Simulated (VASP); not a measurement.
Runs of VASP 6.6.1 on TlBr. The structure is that of space group Pm-3m (No. 221), or close to it. The cells are those of the table. 

| level | cell | gap on the mesh (eV) | pressure (GPa) |
| --- | --- | --- | --- |
| PBE | a = 4.141 Å, 2 atoms | 2.14 | -1.1 |
| PBE | a = 3.965 Å, 2 atoms | (a) | 1.5 |
| PBE | a = 3.955 Å, 2 atoms | (b) | 1.7 |
| PBEsol | a = 4.090 Å, 2 atoms | (c) | -2.5 |

Alike in all rows: task single point; potentials or basis VASP PAW PBE potentials, release 64 (Tl_d, Br); no spin polarisation; k mesh 8 × 8 × 8; cutoff (eV) 500; smearing gaussian 0.02 eV.

**Question.** Estimate the missing entries.

**Answer.** (a) 1.83; (b) 1.81; (c) 1.94.

Caveats: spin-orbit coupling is left out, which moves the levels of the heavy elements; the PAW data sets were made with another functional, which shifts forces and pressure a little (at least some runs).

A k mesh can miss the band edges, and the runs leave out spin-orbit coupling on Br, Tl.

Wall-clock times with 2 atoms in the input: PBE single point (3 runs), 36 to 48 s each; PBEsol single point, 43 s. They ran on one MPI rank of Intel Xeon 8259CL. Launch command: `mpirun -np 1 vasp_std > vasp.out`. Each time covers all that its run computed. The hosts were shared with other jobs, which can slow a run.
